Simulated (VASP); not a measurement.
A run of VASP 6.6.1 is set up as follows.

INCAR

```
SYSTEM = Sr
  PREC = Accurate
  ENCUT = 520
  EDIFF = 1E-7
  ISMEAR = -1
  SIGMA = 0.08
  LREAL = .FALSE.
  LASPH = .TRUE.
  NELM = 100
  ALGO = Normal
  ISIF = 2
  LWAVE = .FALSE.
  LCHARG = .FALSE.
  GGA = PE
  NBANDS = 17
```

File KPOINTS:

```
regular mesh
0
G
  11 11 11
  0 0 0
```

File POSCAR:

```
Sr
1.0
    0.0000000000      4.7441266567      4.7441266567
    4.7441266567      0.0000000000      4.7441266567
    4.7441266567      4.7441266567      0.0000000000
Sr
2
Direct
    0.0000000000      0.0000000000      0.0000000000
    0.2500000000      0.2500000000      0.2500000000
```

Potentials or basis: VASP PAW PBE potentials, release 64 (Sr_sv).

Run with:

```bash
$ cat potpaw_PBE.64/Sr_sv/POTCAR > POTCAR
$ mpirun -np 1 vasp_std > vasp.out
```

Q: Predict the band gap on the k mesh.

A: Zero (band 10 reaches 0.42 eV, above the bottom of band 11 at -0.34 eV).

Q: Predict the pressure.

A: 0.1 GPa.

The PBE single point behind this (2 atoms in its input) took 3.1 min (wall time) on one MPI rank of Intel Xeon Platinum 8124M (Skylake/Cascade Lake). The host was shared with other jobs.
